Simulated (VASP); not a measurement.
The system is Ag.

```xyz
1
Lattice="-1.7241 1.7241 1.7241 1.7241 -1.7241 1.7241 1.7241 1.7241 -1.7241" Properties=species:S:1:pos:R:3 pbc="T T T"
Ag    0.0000    0.0000    0.0000
```

This isn't the form of Ag at room conditions, which is fcc.

```yaml
Program: VASP 6.6.1
Task: relaxation of cell and atoms
Functional: PBE
Potentials_or_basis: VASP PAW PBE potentials, release 64 (Ag)
Cutoff: 600 eV
k_mesh: 18 × 18 × 18
Occupations: gaussian, width 0.1 eV
Spin: no spin polarisation
```

At the start: pressure -7.9 GPa; volume 20.50 Å³/atom.

Task: Where does the relaxation end?

Result: Over 3 steps the energy falls by 70.9 meV/atom and the volume is 18.00 Å³/atom (-12.2 %); space group Im-3m (No. 229, to 0.1 Å) before and after.

The path:
```tsv
step	energy change (eV)	largest force (eV/Å)	pressure (GPa)	volume (Å³)
1	0.0000	0.0000	-7.91	20.50
2	-0.0688	0.0000	1.88	17.64
3	-0.0709	0.0000	0.03	18.00
```

Final structure:
```
CELL_PARAMETERS angstrom
-1.65101 1.65101 1.65101
1.65101 -1.65101 1.65101
1.65101 1.65101 -1.65101
ATOMIC_POSITIONS crystal
Ag 0.00000 0.00000 0.00000
```

Cost: the PBE cell relaxation behind this needed 77 s (wall time) on one MPI rank of Intel Xeon 8259CL. Launch command: `mpirun -np 1 vasp_std > vasp.out`. The host was shared with other jobs.
